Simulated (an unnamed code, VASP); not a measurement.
# BPF2: VASP beside the unnamed code

```
B P F
1.0
     3.34516    0.00000    0.00000
    -1.67258    2.84019    0.00000
     0.00000    0.00000   32.00000
B P F
1 1 2
Direct
  0.33334 0.66667 0.50967
  0.66786 0.33571 0.49020
  0.33187 0.66374 0.55293
  0.66694 0.33388 0.44002
```

Change from the starting cell: strain along x +0.020, atoms relaxed.

Alike in both runs: functional PBE; dispersion D3(BJ); k mesh 9 × 9 × 1; occupations gaussian, width 0.02 eV; no spin polarisation.

The unnamed code relaxed the structure, and its values are those at the end. VASP's run is a single point on that final structure, the one shown.

```csv
,VASP,unnamed code
version,VASP 6.6.1,unnamed code
potentials or method,"VASP PAW PBE potentials, release 64 (B_h, P, F_h)","scalar-relativistic, plane waves, PAW"
plane-wave cutoff (eV),1010,420
valence electrons in the cell,22,22
```

VASP gave:

| Quantity | Value |
| --- | --- |
| gap on the k mesh at the Fermi level (eV) | 0.91 |
| least direct gap on the mesh (eV) | 0.91 |
| rms of the force components (eV/Å) | 0.036 |

Q: Estimate the unnamed code's values.

A: gap on the k mesh at the Fermi level (eV): 0.92; least direct gap on the mesh (eV): 0.92; rms of the force components (eV/Å): 0.001.

The unnamed code's warnings: stress scf threshold loose.
